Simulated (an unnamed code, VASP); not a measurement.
# Two plane-wave programs on MgF2

File POSCAR:

```
MgF2
1.0
    4.5276629246      0.0000000000      0.0000000000
    0.0000000000      4.5276629246      0.0000000000
    0.0000000000      0.0000000000      2.9839285535
Mg F
2 4
Direct
    0.0000000000      0.0000000000      0.0000000000
    0.5000000000      0.5000000000      0.5000000000
    0.3029506050      0.3029506050      0.0000000000
    0.1970493950      0.8029506050      0.5000000000
    0.6970493950      0.6970493950      0.0000000000
    0.8029506050      0.1970493950      0.5000000000
```

INCAR.step1

```
  PREC = Accurate
  ENCUT = 920
  ISMEAR = 0
  SIGMA = 0.01
  LREAL = F
  LASPH = T
  NELM = 120
  NBANDS = 33
  GGA = PE
  ALGO = Normal
  EDIFF = 1E-5
  LWAVE = T
  LCHARG = F
  GGA_COMPAT = F
```

Contents of INCAR.step2:

```
  PREC = Accurate
  ENCUT = 920
  EDIFF = 1E-6
  ISMEAR = 0
  SIGMA = 0.01
  LREAL = F
  LASPH = T
  NELM = 120
  ALGO = Normal
  ISIF = 2
  LWAVE = F
  LCHARG = F
  METAGGA = R2SCAN
  LMIXTAU = T
  NBANDS = 33
  ISTART = 1
  GGA_COMPAT = F
```

The input KPOINTS:

```
regular mesh
0
Gamma
  4 4 8
```

Input for the unnamed code:

```yaml
crystal:
  lattice:
    - [4.5276629246, 0.0, 0.0]
    - [0.0, 4.5276629246, 0.0]
    - [0.0, 0.0, 2.9839285535]
  atoms:
    - { symbol: Mg, position: [0.0, 0.0, 0.0] }
    - { symbol: Mg, position: [0.5, 0.5, 0.5] }
    - { symbol: F, position: [0.302950605, 0.302950605, 0.0] }
    - { symbol: F, position: [0.197049395, 0.802950605, 0.5] }
    - { symbol: F, position: [0.697049395, 0.697049395, 0.0] }
    - { symbol: F, position: [0.802950605, 0.197049395, 0.5] }
kpoints:
  mp_grid: { grid: [4, 4, 8] }
hamiltonian:
  xc: r2scan
scf:
  occupations: { method: fixed }
  n_extra_bands: 5
output:
  forces: true
  stress: true
  eigenvalues: true
```

Alike in both runs: task single point; functional r2SCAN; k mesh 4 × 4 × 8; no spin polarisation.

```csv
,VASP,unnamed code
version,VASP 6.6.1,unnamed code
potentials or method,"VASP PAW PBE potentials, release 64 (Mg_sv, F)","plane waves, PAW"
plane-wave cutoff (eV),920,500
occupations,"gaussian, width 0.01 eV",fixed
valence electrons in the cell,48,48
```

```tsv
	VASP	unnamed code	unnamed code less VASP
gap on the k mesh at the Fermi level (eV)	8.52	8.53	+0.002
pressure (GPa)	8.1	7.6	-0.50
traceless stress, the component that is largest in VASP (GPa)	0.93	0.70	-0.230
rms of the force components (eV/Å)	0.053	0.049	-0.0034
```

VASP's potentials were made for PBE, not for r2SCAN. Atom by atom the forces differ by 0.003 eV/Å (rms over components).

Time and hardware:

- unnamed code: 7.1 s of wall time on 2 threads of an Arm Neoverse N1, started by `dft run input.yaml --threads 2 --pin off --max-ram 3686MiB --backend cpu --events-out ev --progress --plain --runs-dir out`.

Each run was timed once on a host shared with other jobs, which can slow it. A run may also have computed things that aren't shown. The unnamed code was a development build. These times show the scale of the cost.
